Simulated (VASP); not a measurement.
# ZrH2 (Fm-3m) in VASP: further runs

Runs on ZrH2. Level: PBEsol. Tasks: single point.

Program: VASP 6.6.1. These are calculated values, not measurements. Logs are shortened: lines on timing, memory, paths and dates and some standing lists are left out, and cuts for length are marked.

**1. The cell of the first run**

Symmetry: Fm-3m, No. 225, cubic system. The conventional cell has a = 4.878 Å, b = 4.878 Å, c = 4.878 Å, α = 90.00°, β = 90.00°, γ = 90.00°. Within 2.8 Å of Zr (site symmetry m-3m) lie 8 H at 2.11 Å. H (site symmetry -43m) has 4 Zr at 2.11 Å and 6 H at 2.44 Å within 2.8 Å.

**2. Single point, PBEsol (9.67 Å³/atom)**

INCAR

```
SYSTEM = ZrH2
  PREC = Accurate
  ENCUT = 500
  EDIFF = 1E-6
  ISMEAR = 0
  SIGMA = 0.05
  LREAL = .False.
  LASPH = .True.
  NELM = 120
  ALGO = Normal
  ISIF = 2
  LWAVE = .False.
  LCHARG = .True.
  GGA = PS
  LELF = .True.
  LVHAR = .True.
  NBANDS = 14
  GGA_COMPAT = .False.
```

KPOINTS

```
Automatic mesh
0
Gamma
  12 12 12
  0 0 0
```

POSCAR

```
ZrH2
1.0
    0.0000000000      2.4387888679      2.4387888679
    2.4387888679      0.0000000000      2.4387888679
    2.4387888679      2.4387888679      0.0000000000
Zr H
1 2
Direct
    0.0000000000      0.0000000000      0.0000000000
    0.2500000000      0.2500000000      0.2500000000
    0.7500000000      0.7500000000      0.7500000000
```

Potentials or basis: VASP PAW PBE potentials, release 64 (Zr_sv, H).

On the command line:

```bash
$ cat potpaw_PBE.64/Zr_sv/POTCAR potpaw_PBE.64/H/POTCAR > POTCAR
$ mpirun -np 1 vasp_std > vasp.out
```

OUTCAR:

```text
SYSTEM = ZrH2
   PREC = Accurate
   ENCUT = 500
   EDIFF = 1E-6
   ISMEAR = 0
   LREAL = .False.
   LASPH = .True.
   NELM = 120
   ISIF = 2
   GGA = PS

 ion  position               nearest neighbor table
   1  0.000  0.000  0.000-   2 2.11   3 2.11   3 2.11   3 2.11   3 2.11   2 2.11   2 2.11   2 2.11

   2  0.250  0.250  0.250-   1 2.11   1 2.11   1 2.11   1 2.11
   3  0.750  0.750  0.750-   1 2.11   1 2.11   1 2.11   1 2.11

  LATTYP: Found a face centered cubic cell.
 ALAT       =     4.8775777358

  Lattice vectors:

 A1 = (   0.0000000000,   2.4387888679,   2.4387888679)
 A2 = (   2.4387888679,   0.0000000000,   2.4387888679)
 A3 = (   2.4387888679,   2.4387888679,   0.0000000000)

Analysis of symmetry for initial positions (statically):
=====================================================================
 Subroutine PRICEL returns:
 Original cell was already a primitive cell.

 Routine SETGRP: Setting up the symmetry group for a
 face centered cubic supercell.

 Subroutine GETGRP returns: Found 48 space group operations
 (whereof 48 operations were pure point group operations)
 out of a pool of 48 trial point group operations.

The static configuration has the point symmetry O_h .

Analysis of symmetry for dynamics (positions and initial velocities):
=====================================================================
 Subroutine PRICEL returns:
 Original cell was already a primitive cell.

 Routine SETGRP: Setting up the symmetry group for a
 face centered cubic supercell.

 Subroutine GETGRP returns: Found 48 space group operations
 (whereof 48 operations were pure point group operations)
 out of a pool of 48 trial point group operations.

The dynamic configuration has the point symmetry O_h .

 Subroutine INISYM returns: Found 48 space group operations
 (whereof 48 operations are pure point group operations),
 and found     1 'primitive' translations

----------------------------------------------------------------------------------------

                                     Primitive cell

  volume of cell :      29.0103

  direct lattice vectors                    reciprocal lattice vectors
     0.000000000  2.438788868  2.438788868    -0.205019798  0.205019798  0.205019798
     2.438788868  0.000000000  2.438788868     0.205019798 -0.205019798  0.205019798
     2.438788868  2.438788868  0.000000000     0.205019798  0.205019798 -0.205019798

  length of vectors
     3.448968293  3.448968293  3.448968293     0.355104706  0.355104706  0.355104706

  position of ions in fractional coordinates (direct lattice)
     0.000000000  0.000000000  0.000000000
     0.250000000  0.250000000  0.250000000
     0.750000000  0.750000000  0.750000000

  ion indices of the primitive-cell ions
[... 93 lines left out ...]
   IALGO  =     38    algorithm
   IMIX   =      4    mixing-type and parameters
     AMIX     =   0.40;   BMIX     =  1.00
     AMIX_MAG =   1.60;   BMIX_MAG =  1.00
  volume/ion in A,a.u.               =       9.67        65.26
  Fermi-wavevector in a.u.,A,eV,Ry     =   1.284103  2.426603 22.434937  1.648921
  Thomas-Fermi vector in A             =   2.416317
   LORBIT       =      0    0 simple, 1 ext, 2 COOP (PROOUT), +10 PAW based schemes
   GGA     = PS    functional components
   LHFCALC =     F    Hartree Fock is set to
   AEXX    =    0.0000 exact exchange contribution
   IVDW    =     0    specifies the selected vdW correction
   LEPSILON=     F    determine dielectric tensor
   LRPA    =     F    only Hartree local field effects (RPA)
 non-spin polarized calculation
 Gauss-broadening in eV      SIGMA  =   0.05
  energy-cutoff  :      500.00
  volume of cell :       29.01
 maximum number of plane-waves:       754
 NGX is ok and might be reduce to    28

 number of electron      14.0000001 magnetization

 Free energy of the ion-electron system (eV)
  ---------------------------------------------------
  ext. energy  EPLUGINS =         0.00000000
  ---------------------------------------------------
  free energy    TOTEN  =       -17.52581834 eV

  energy without entropy =      -17.52341388  energy(sigma->0) =      -17.52461611

 E-fermi :   7.9008     XC(G=0): -11.1055

 val. band max:        7.8958633634   @ k =  -0.1667   0.0833   0.0000
 cond. band min:       7.9052332102   @ k =   0.1667   0.0833   0.0000
 fundamental gap:      0.0093698468
 Fermi energy:         7.9007759646

 k-point     1 :       0.0000    0.0000    0.0000
  band No.  band energies     occupation
      1     -41.3546      2.00000
      2     -19.1621      2.00000
      3     -19.1621      2.00000
      4     -19.1621      2.00000
      5      -1.5337      2.00000
      6       6.6620      2.00000
      7       7.5787      2.00000
      8       7.5787      2.00000
      9       7.5787      2.00000
     10      10.0403      0.00000
     11      10.0403      0.00000
     12      18.5375      0.00000
     13      19.9333      0.00000
     14      19.9333      0.00000
[... 377 lines left out ...]
      1     -41.2841      2.00000
      2     -19.6822      2.00000
      3     -19.3420      2.00000
      4     -19.2534      2.00000
      5       1.1671      2.00000
      6       3.0652      2.00000
      7       6.8615      2.00000
      8       8.2607      0.00000
      9      10.8896      0.00000
     10      11.7726      0.00000
     11      13.4951      0.00000
     12      14.5334      0.00000
     13      16.3374      0.00000
     14      19.0922      0.00000

 [... further k-points ...]

------------------------ aborting loop because EDIFF is reached ----------------------------------------

  FORCE on cell =-STRESS in cart. coord.  units (eV):
  Direction    XX          YY          ZZ          XY          YZ          ZX
  --------------------------------------------------------------------------------------
  -------------------------------------------------------------------------------------
  Total       -1.6059258     -1.6059258     -1.6059258     -0.0000000     -0.0000000      0.0000000
  in kB      -88.6917936    -88.6917936    -88.6917936     -0.0000000     -0.0000000      0.0000000
  external PRESSURE =     -88.6917936 kB  Pullay stress =       0.0000000 kB

 VOLUME and BASIS-vectors are now :
 -----------------------------------------------------------------------------
  energy-cutoff  :      500.00
  volume of cell :       29.01
      direct lattice vectors                 reciprocal lattice vectors
     0.000000000  2.438788868  2.438788868    -0.205019798  0.205019798  0.205019798
     2.438788868  0.000000000  2.438788868     0.205019798 -0.205019798  0.205019798
     2.438788868  2.438788868  0.000000000     0.205019798  0.205019798 -0.205019798

 POSITION                                       TOTAL-FORCE (eV/Angst)
 -----------------------------------------------------------------------------------
      0.00000      0.00000      0.00000         0.000000      0.000000     -0.000000
      1.21939      1.21939      1.21939        -0.000000     -0.000000      0.000000
      3.65818      3.65818      3.65818         0.000000      0.000000     -0.000000
 -----------------------------------------------------------------------------------
    total drift:                               -0.000000     -0.000000      0.000000

  FREE ENERGIE OF THE ION-ELECTRON SYSTEM (eV)
  ---------------------------------------------------
  free  energy   TOTEN  =       -17.5258183429 eV

  energy  without entropy=      -17.5234138828  energy(sigma->0) =      -17.52461611
```

OSZICAR:

```text
N       E                     dE             d eps       ncg     rms          rms(c)
DAV:   1     0.866294520713E+02    0.86629E+02   -0.74093E+03  2024   0.960E+02
DAV:   2    -0.156595800798E+02   -0.10229E+03   -0.98465E+02  2568   0.264E+02
DAV:   3    -0.188809648153E+02   -0.32214E+01   -0.31929E+01  3004   0.402E+01
DAV:   4    -0.189332506408E+02   -0.52286E-01   -0.52268E-01  2304   0.463E+00
DAV:   5    -0.189343358313E+02   -0.10852E-02   -0.10852E-02  2900   0.452E-01    0.160E+01
DAV:   6    -0.177275375328E+02    0.12068E+01   -0.96774E-01  2178   0.929E+00    0.590E+00
DAV:   7    -0.175242060813E+02    0.20333E+00   -0.46711E-01  2480   0.550E+00    0.780E-01
DAV:   8    -0.175258028823E+02   -0.15968E-02   -0.42630E-02  2522   0.178E+00    0.501E-01
DAV:   9    -0.175259563843E+02   -0.15350E-03   -0.17448E-03  2502   0.408E-01    0.639E-02
DAV:  10    -0.175258177234E+02    0.13866E-03   -0.13769E-04  2328   0.106E-01    0.354E-02
DAV:  11    -0.175258184086E+02   -0.68521E-06   -0.17058E-05  2526   0.385E-02    0.262E-03
DAV:  12    -0.175258183429E+02    0.65712E-07   -0.75241E-07  1576   0.610E-03
   1 F= -.17525818E+02 E0= -.17524616E+02  d E =-.240446E-02
```

Run time: 18 s. Hardware: 1 thread of Intel Xeon 8481C, shared host; peak memory 0.17 GiB.

What came out:

* Free energy: -17.5258 eV
* Pressure: -8.9 GPa
* Band gap on the k mesh: zero (bands 7 and 8 overlap by 0.55 eV)

Caveat: the cell stands under tension; the PAW data sets were made with another functional, which shifts forces and pressure a little.

[end of part 1 of 2]

The gap in the log of VASP goes by the Fermi energy; the results here count the filled bands.